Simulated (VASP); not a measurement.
Here is a VASP 6.6.1 calculation.

Contents of INCAR:

```
ALGO = Normal
EDIFF = 1E-6
ENCUT = 520
GGA = PE
ISIF = 2
ISMEAR = 0
IVDW = 12
LASPH = True
LCHARG = False
LREAL = Auto
LWAVE = False
NBANDS = 122
NELM = 60
PREC = Accurate
SIGMA = 0.01
```

KPOINTS

```
k-points
0
Gamma
  4 4 2
```

Contents of POSCAR:

```
MoS2
1.0
    6.3225532518      0.0000000000      0.0000000000
   -3.1612766259      5.4754917328      0.0000000000
    0.0000000000      0.0000000000     12.3842915501
Mo S
8 16
Direct
    0.1666666667      0.3333333333      0.2500000000
    0.3333333333      0.1666666667      0.7500000000
    0.1666666667      0.8333333333      0.2500000000
    0.3333333333      0.6666666667      0.7500000000
    0.6666666667      0.3333333333      0.2500000000
    0.8333333333      0.1666666667      0.7500000000
    0.6666666667      0.8333333333      0.2500000000
    0.8333333333      0.6666666667      0.7500000000
    0.1666666667      0.3333333333      0.6236241647
    0.3333333333      0.1666666667      0.1236241647
    0.1666666667      0.3333333333      0.8763758353
    0.3333333333      0.1666666667      0.3763758353
    0.1666666667      0.8333333333      0.6236241647
    0.3333333333      0.6666666667      0.1236241647
    0.1666666667      0.8333333333      0.8763758353
    0.3333333333      0.6666666667      0.3763758353
    0.6666666667      0.3333333333      0.6236241647
    0.8333333333      0.1666666667      0.1236241647
    0.6666666667      0.3333333333      0.8763758353
    0.8333333333      0.1666666667      0.3763758353
    0.6666666667      0.8333333333      0.6236241647
    0.8333333333      0.6666666667      0.1236241647
    0.6666666667      0.8333333333      0.8763758353
    0.8333333333      0.6666666667      0.3763758353
```

Potentials or basis: VASP PAW PBE potentials, release 64 (Mo_sv, S).

Command:

```sh
$ cat potpaw_PBE.64/Mo_sv/POTCAR potpaw_PBE.64/S/POTCAR > POTCAR
$ mpirun -np 1 vasp_std > vasp.out
```

Question: Estimate the dispersion energy per atom.

Answer: -0.423 eV.

Question: Predict the band gap on the k mesh.

Answer: 1.03 eV.

Question: What does it give for the pressure?

Answer: -1.4 GPa.

Question: Estimate the largest force.

Answer: 0.012 eV/Å.

Stress tensor (GPa, compression positive):
```
-1.35  0.00  0.00
 0.00 -1.35  0.00
 0.00  0.00 -1.44
```

A k mesh can miss the band edges.

Cost: the PBE+D3(BJ) single point behind this (24 atoms in its input) needed 12 min (wall time) on one MPI rank of Intel Xeon 8481C. The host was shared with other jobs.
